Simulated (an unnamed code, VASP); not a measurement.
**Sb in VASP and in the unnamed code**

The input POSCAR:

```
Sb
1.0
   -2.8802978656      2.8787799639      1.5328668964
    2.8787799639     -2.8802978656      1.5328668964
    2.8991798856      2.8991798856     -1.5356469361
Sb
2
Direct
    0.0001435861      0.9998564139      0.0000000000
    0.7498564139      0.2501435861      0.5000000000
```

Contents of INCAR.step1:

```
ALGO = Normal
EDIFF = 1E-4
ENCUT = 520
GGA = PE
ISMEAR = -1
LASPH = True
LCHARG = False
LREAL = False
LWAVE = True
NBANDS = 12
NELM = 80
PREC = Accurate
SIGMA = 0.1
```

Contents of INCAR.step2:

```
ALGO = Normal
EDIFF = 1E-6
ENCUT = 520
ISIF = 2
ISMEAR = -1
ISTART = 1
LASPH = True
LCHARG = False
LMIXTAU = True
LREAL = False
LWAVE = False
METAGGA = R2SCAN
NBANDS = 12
NELM = 80
PREC = Accurate
SIGMA = 0.1
```

KPOINTS

```
k-points
0
Gamma
  13 13 8
```

Input for the unnamed code:

```yaml
crystal:
  lattice:
    - [-2.8802978656, 2.8787799639, 1.5328668964]
    - [2.8787799639, -2.8802978656, 1.5328668964]
    - [2.8991798856, 2.8991798856, -1.5356469361]
  atoms:
    - { symbol: Sb, position: [0.0001435861, 0.9998564139, 0.0] }
    - { symbol: Sb, position: [0.7498564139, 0.2501435861, 0.5] }
hamiltonian:
  xc: r2scan
  pseudopotentials:
    kind: paw
    paw:
      Sb: "pseudopotentials/Sb.paw"
basis:
  ecutwfc: 500
  fft_grid_basis: typed
kpoints:
  mp_grid: { grid: [13, 13, 8], shift: [0, 0, 0] }
magnetization:
  spin_polarized: false
scf:
  occupations: { method: fermi_dirac, width: 0.1 }
  lower_state_search: "off"
output:
  stress: true
```

Alike in both runs: task single point; functional r2SCAN; k mesh 13 × 13 × 8; occupations fermi-dirac, width 0.1 eV; no spin polarisation.

|  | VASP | unnamed code |
| --- | --- | --- |
| version | VASP 6.6.1 | unnamed code |
| potentials or method | VASP PAW PBE potentials, release 64 (Sb) | plane waves (500 eV) with PAW, scalar-relativistic |
| plane-wave cutoff (eV) | 520 | 500 |
| valence electrons in the cell | 10 | 30 |

|  | VASP | unnamed code | unnamed code less VASP |
| --- | --- | --- | --- |
| pressure (GPa) | 10.5 | 10.4 | -0.12 |
| traceless stress, the component that is largest in VASP (GPa) | -0.71 | -0.68 | +0.024 |

VASP's potentials were made for PBE, not for r2SCAN. VASP's potentials hold 10 valence electrons a cell and the unnamed code's 30, so a difference there can come from the potentials and not from the codes.

Spin-orbit coupling is off throughout.

Cost of the runs:

- unnamed code: 47 s of wall time on 1 thread of an Intel Xeon Platinum 8259CL (Skylake/Cascade Lake), started by `dft run input.yaml --threads 1 --pin off --max-ram 3584MiB --backend cpu --events-out ev --progress --plain --runs-dir out`.

Each run was timed once on a shared host, so it is rough. A time includes anything else that the run computed. The unnamed code was a development build. These times show the scale of the cost.
